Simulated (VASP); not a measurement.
# MoS2 in VASP: single point with PBE+D3(BJ)

Aim: the single point of MoS2 with PBE+D3(BJ).

Everything below comes from runs of VASP 6.6.1. Logs are shortened: lines on timing, memory, paths and dates and some standing lists are left out, and cuts for length are marked.

## Step 1: The cell of the first run

The cell holds a slab with vacuum, 3 atoms: a = 3.154 Å, b = 3.154 Å, c = 23.012 Å, α = 90.00°, β = 90.00°, γ = 120.00°.

## Step 2: Single point, PBE+D3(BJ), collinear spin

INCAR reads:

```
PREC     = Accurate       # precision mode
ENCUT    = 520            # plane-wave cutoff, eV
EDIFF    = 1E-6           # SCF threshold, eV
ISMEAR   = 0              # smearing method
SIGMA    = 0.05           # smearing width, eV
LREAL    = F              # projectors in reciprocal space
LASPH    = T              # aspherical terms in the spheres
NELM     = 150            # most SCF steps
ALGO     = Normal         # electronic algorithm
ISIF     = 2              # what is computed and relaxed
LWAVE    = F              # write WAVECAR
LCHARG   = T              # write CHGCAR
ISPIN    = 2              # spin polarisation
MAGMOM   = 0 0 1          # initial moments
LORBIT   = 11             # projections on sites
LMAXMIX  = 4              # l up to which the mixer works
LDIPOL   = T            
IDIPOL   = 3            
DIPOL    = 0.5 0.5 0.500
GGA      = PE             # functional
IVDW     = 12             # dispersion correction
LELF     = T              # ELF
LVHAR    = T            
LVACPOTAV= T            
NBANDS   = 24             # bands
```

KPOINTS reads:

```
Automatic mesh
0
Gamma
  12 12 1
```

POSCAR reads:

```
MoS2
1.0
    3.1539428644      0.0000000000      0.0000000000
   -1.5769714322      2.7313946426      0.0000000000
    0.0000000000      0.0000000000     23.0122751980
S Mo
2 1
Direct
    0.3333333333      0.6666666667      0.4318873413
    0.3333333333      0.6666666667      0.5681126595
    0.6666666667      0.3333333333      0.4999999991
```

Potentials or basis: VASP PAW PBE potentials, release 64 (S, Mo_sv).

On the command line:

```
> cat potpaw_PBE.64/S/POTCAR potpaw_PBE.64/Mo_sv/POTCAR > POTCAR
> mpirun -np 1 vasp_std > vasp.out
```

OUTCAR:

```text
PREC = Accurate
   ENCUT = 520
   EDIFF = 1E-6
   ISMEAR = 0
   LREAL = F
   LASPH = T
   NELM = 150
   ISIF = 2
   ISPIN = 2
   LORBIT = 11
   GGA = PE
   IVDW = 12
 IVDW          = 12

 ion  position               nearest neighbor table
   1  0.333  0.667  0.432-   3 2.40   3 2.40   3 2.40
   2  0.333  0.667  0.568-   3 2.40   3 2.40   3 2.40
   3  0.667  0.333  0.500-   1 2.40   1 2.40   1 2.40   2 2.40   2 2.40   2 2.40

  LATTYP: Found a hexagonal cell.
 ALAT       =     3.1539428644
 C/A-ratio  =     7.2963513251

  Lattice vectors:

 A1 = (   3.1539428644,   0.0000000000,   0.0000000000)
 A2 = (  -1.5769714322,   2.7313946426,   0.0000000000)
 A3 = (   0.0000000000,   0.0000000000,  23.0122751980)

Analysis of symmetry for initial positions (statically):
=====================================================================
 Subroutine PRICEL returns:
 Original cell was already a primitive cell.

 Routine SETGRP: Setting up the symmetry group for a
 hexagonal supercell.

 Subroutine GETGRP returns: Found 12 space group operations
 (whereof 12 operations were pure point group operations)
 out of a pool of 24 trial point group operations.

The static configuration has the point symmetry D_3h.

Analysis of symmetry for dynamics (positions and initial velocities):
=====================================================================
 Subroutine PRICEL returns:
 Original cell was already a primitive cell.

 Routine SETGRP: Setting up the symmetry group for a
 hexagonal supercell.

 Subroutine GETGRP returns: Found 12 space group operations
 (whereof 12 operations were pure point group operations)
 out of a pool of 24 trial point group operations.

The dynamic configuration has the point symmetry D_3h.

Analysis of structural, dynamic, and magnetic symmetry:
=====================================================================
 Subroutine PRICEL returns:
 Original cell was already a primitive cell.

 Routine SETGRP: Setting up the symmetry group for a
 hexagonal supercell.

 Subroutine GETGRP returns: Found 12 space group operations
 (whereof 12 operations were pure point group operations)
 out of a pool of 24 trial point group operations.

The overall configuration has the point symmetry D_3h.

 Subroutine INISYM returns: Found 12 space group operations
 (whereof 12 operations are pure point group operations),
 and found     1 'primitive' translations

----------------------------------------------------------------------------------------

                                     Primitive cell

  volume of cell :     198.2430

  direct lattice vectors                    reciprocal lattice vectors
     3.153942864  0.000000000  0.000000000     0.317063448  0.183056667  0.000000000
    -1.576971432  2.731394643  0.000000000     0.000000000  0.366113334  0.000000000
     0.000000000  0.000000000 23.012275198     0.000000000  0.000000000  0.043455069

  length of vectors
     3.153942864  3.153942864 23.012275198     0.366113334  0.366113334  0.043455069

  position of ions in fractional coordinates (direct lattice)
     0.333333333  0.666666667  0.431887341
     0.333333333  0.666666667  0.568112660
     0.666666667  0.333333333  0.499999999

  ion indices of the primitive-cell ions
   primitive index   ion index
                 1           1
                 2           2
                 3           3

----------------------------------------------------------------------------------------

 KPOINTS: Automatic mesh

Automatic generation of k-mesh.
 Grid dimensions read from file:
 generate k-points for:   12   12    1

 Generating k-lattice:

  Cartesian coordinates                     Fractional coordinates (reciprocal lattice)
     0.026421954  0.015254722  0.000000000     0.083333333  0.000000000  0.000000000
     0.000000000  0.030509445  0.000000000     0.000000000  0.083333333  0.000000000
     0.000000000  0.000000000  0.043455069     0.000000000  0.000000000  1.000000000

  Length of vectors
     0.030509445  0.030509445  0.043455069

  Shift w.r.t. Gamma in fractional coordinates (k-lattice)
     0.000000000  0.000000000  0.000000000

 Subroutine IBZKPT returns following result:
 ===========================================

 Found     19 irreducible k-points:

 Following reciprocal coordinates:
            Coordinates               Weight
  0.000000  0.000000  0.000000      1.000000
  0.083333 -0.000000  0.000000      6.000000
  0.166667 -0.000000  0.000000      6.000000
  0.250000 -0.000000  0.000000      6.000000
  0.333333 -0.000000  0.000000      6.000000
  0.416667 -0.000000  0.000000      6.000000
[... 11 lines left out ...]
  0.333333  0.250000  0.000000     12.000000
  0.333333  0.333333  0.000000      2.000000
   k-points           NKPTS =     19   k-points in BZ     NKDIM =     19   number of bands    NBANDS=     24
   number of dos      NEDOS =    301   number of ions     NIONS =      3
   total plane-waves  NPLWV = 103680
   dimension x,y,z NGX =    24 NGY =   24 NGZ =  180
   dimension x,y,z NGXF=    48 NGYF=   48 NGZF=  360
   ions per type =               2   1
   NGX,Y,Z   is equivalent  to a cutoff of  12.65, 12.65, 13.00 a.u.
   NGXF,Y,Z  is equivalent  to a cutoff of  25.30, 25.30, 26.01 a.u.
 SYSTEM =  unknown system
   PREC   = accura    normal or accurate (medium, high low for compatibility)
   ISTART =      0    job   : 0-new  1-cont  2-samecut
   ICHARG =      2    charge: 1-file 2-atom 10-const
   ISPIN  =      2    spin polarized calculation?
   LNONCOLLINEAR =      F non collinear calculations
   LSORBIT =      F    spin-orbit coupling
   LASPH  =      T    aspherical Exc in radial PAW
   ENCUT  =  520.0 eV  38.22 Ry    6.18 a.u.   5.86  5.86 42.79*2*pi/ulx,y,z
   NELM   =    150;   NELMIN=  2; NELMDL= -5     # of ELM steps
   EDIFF  = 0.1E-05   stopping-criterion for ELM
   LREAL  =      F    real-space projection
   EDIFFG = 0.1E-04   stopping-criterion for IOM
   NSW    =      0    number of steps for IOM
   IBRION =     -1    ionic relax: 0-MD 1-quasi-New 2-CG
   NFREE  =      0    steps in history (QN), initial steepest desc. (CG)
   ISIF   =      2    stress and relaxation
   ISYM   =      2    0-nonsym 1-usesym 2-fastsym
   POTIM  = 0.5000    time-step for ionic-motion
   TEBEG  =    0.0;   TEEND  =   0.0 temperature during run
   PSTRESS=    0.0 pullay stress
   NELECT =      26.0000    total number of electrons
   NUPDOWN=      -1.0000    fix difference up-down
   EMIN   =  10.00;   EMAX   =-10.00  energy-range for DOS
   EFERMI =   0.00;   METHOD = LEGACY
   ISMEAR =     0;   SIGMA  =   0.05  broadening in eV -4-tet -1-fermi 0-gaus
   EFERMI_NEDOS =   21; number of points for ismear=-14 and -15
   IALGO  =     38    algorithm
   IMIX   =      4    mixing-type and parameters
     AMIX     =   0.40;   BMIX     =  1.00
     AMIX_MAG =   1.60;   BMIX_MAG =  1.00
  volume/ion in A,a.u.               =      66.08       445.94
  Fermi-wavevector in a.u.,A,eV,Ry     =   0.831764  1.571806  9.412932  0.691831
  Thomas-Fermi vector in A             =   1.944706
   LORBIT       =     11    0 simple, 1 ext, 2 COOP (PROOUT), +10 PAW based schemes
   GGA     = PE    functional components
   LHFCALC =     F    Hartree Fock is set to
   AEXX    =    0.0000 exact exchange contribution
   IVDW    =    12    specifies the selected vdW correction
   LEPSILON=     F    determine dielectric tensor
   LRPA    =     F    only Hartree local field effects (RPA)
 spin polarized calculation
 Gauss-broadening in eV      SIGMA  =   0.05
  energy-cutoff  :      520.00
  volume of cell :      198.24
 maximum number of plane-waves:      5372
 NGX is ok and might be reduce to    24

 dipolmoment           0.000000      0.000000     -0.000000 electrons x Angstroem

 number of electron      26.0000000 magnetization       0.0000185

 dipolmoment           0.000000      0.000000      0.000000 electrons x Angstroem

 Free energy of the ion-electron system (eV)
  ---------------------------------------------------
  ext. energy  EPLUGINS =         0.00000000
  ---------------------------------------------------
  free energy    TOTEN  =       -21.84383796 eV

  energy without entropy =      -21.84383796  energy(sigma->0) =      -21.84383796

 E-fermi :  -2.1333     XC(G=0):  -3.3518

 val. band max:       -2.4562997291   @ k =   0.3333   0.3333   0.0000
 cond. band min:      -0.6749486273   @ k =   0.3333   0.3333   0.0000
 fundamental gap:      1.7813511018
 Fermi energy:        -2.1332599901

 spin component 1

 k-point     1 :       0.0000    0.0000    0.0000
  band No.  band energies     occupation
      1     -63.2913      1.00000
      2     -37.4510      1.00000
      3     -37.2128      1.00000
      4     -37.2128      1.00000
      5     -16.6178      1.00000
      6     -15.3155      1.00000
[... 16 lines left out ...]
     23       5.2347      0.00000
     24       6.4257      0.00000
[... 462 lines left out ...]
      1     -63.2437      1.00000
      2     -37.5181      1.00000
      3     -37.4726      1.00000
      4     -37.3583      1.00000
      5     -14.3759      1.00000
      6     -14.3520      1.00000
[... 16 lines left out ...]
     23       9.3052      0.00000
     24       9.3501      0.00000
 Fermi energy:        -2.1332599901

 spin component 2

 k-point     1 :       0.0000    0.0000    0.0000
  band No.  band energies     occupation
      1     -63.2913      1.00000
      2     -37.4510      1.00000
      3     -37.2128      1.00000
      4     -37.2128      1.00000
      5     -16.6178      1.00000
      6     -15.3155      1.00000
[... 16 lines left out ...]
     23       5.2873      0.00000
     24       6.4495      0.00000
[... 463 lines left out ...]
      2     -37.5181      1.00000
      3     -37.4726      1.00000
      4     -37.3583      1.00000
      5     -14.3759      1.00000
      6     -14.3520      1.00000
[... 16 lines left out ...]
     23       9.3076      0.00000
     24       9.3501      0.00000

------------------------ aborting loop because EDIFF is reached ----------------------------------------

 Edisp (eV)   -0.95797

 E8    (eV) :    -0.4145

  FORCE on cell =-STRESS in cart. coord.  units (eV):
  Direction    XX          YY          ZZ          XY          YZ          ZX
  --------------------------------------------------------------------------------------
  -------------------------------------------------------------------------------------
  Total      -0.03561    -0.03561    -0.06221     0.00000     0.00000     0.00000
  in kB      -0.28777    -0.28777    -0.50279     0.00000     0.00000     0.00000
  external pressure =       -0.36 kB  Pullay stress =        0.00 kB

 VOLUME and BASIS-vectors are now :
 -----------------------------------------------------------------------------
  energy-cutoff  :      520.00
  volume of cell :      198.24
      direct lattice vectors                 reciprocal lattice vectors
     3.153942864  0.000000000  0.000000000     0.317063448  0.183056667  0.000000000
    -1.576971432  2.731394643  0.000000000     0.000000000  0.366113334  0.000000000
     0.000000000  0.000000000 23.012275198     0.000000000  0.000000000  0.043455069

 POSITION                                       TOTAL-FORCE (eV/Angst)
 -----------------------------------------------------------------------------------
     -0.00000      1.82093      9.93871        -0.000000      0.000000      0.011492
     -0.00000      1.82093     13.07356        -0.000000     -0.000000     -0.011492
      1.57697      0.91046     11.50614         0.000000      0.000000      0.000000
 -----------------------------------------------------------------------------------
    total drift:                               -0.000000      0.000000      0.000051

  FREE ENERGIE OF THE ION-ELECTRON SYSTEM (eV)
  ---------------------------------------------------
  free  energy   TOTEN  =       -22.8018073236 eV

  energy  without entropy=      -22.8018073236  energy(sigma->0) =      -22.80180732

 vacuum level on the upper side and lower side of the slab         3.436         3.436

 total charge

# of ion       s       p       d       tot
------------------------------------------
    1        1.363   2.343   0.000   3.707
    2        1.363   2.343   0.000   3.707
    3        2.292   6.224   3.955  12.471
--------------------------------------------------
tot          5.019  10.910   3.955  19.884

 magnetization (x)

# of ion       s       p       d       tot
------------------------------------------
    1       -0.000   0.000   0.000   0.000
    2       -0.000   0.000   0.000   0.000
    3       -0.000  -0.000  -0.000  -0.000
--------------------------------------------------
tot         -0.000   0.000  -0.000  -0.000
```

It took 6.6 min on 1 thread of AMD EPYC 7R13 (Zen 3), shared host; peak memory 0.43 GiB.

What came out:

* Free energy: -22.8018 eV
* Largest force: 0.011 eV/Å
* Band gap on the k mesh: 1.78 eV
* Net moment: 0.00 μB per cell
* Valence electrons inside the program's atomic spheres: S 3.71; Mo 12.47
* Dispersion energy per atom: -0.319 eV

Forces on the atoms (eV/Å):
```
S    0.000  0.000  0.011
S    0.000  0.000 -0.011
Mo   0.000  0.000  0.000
```
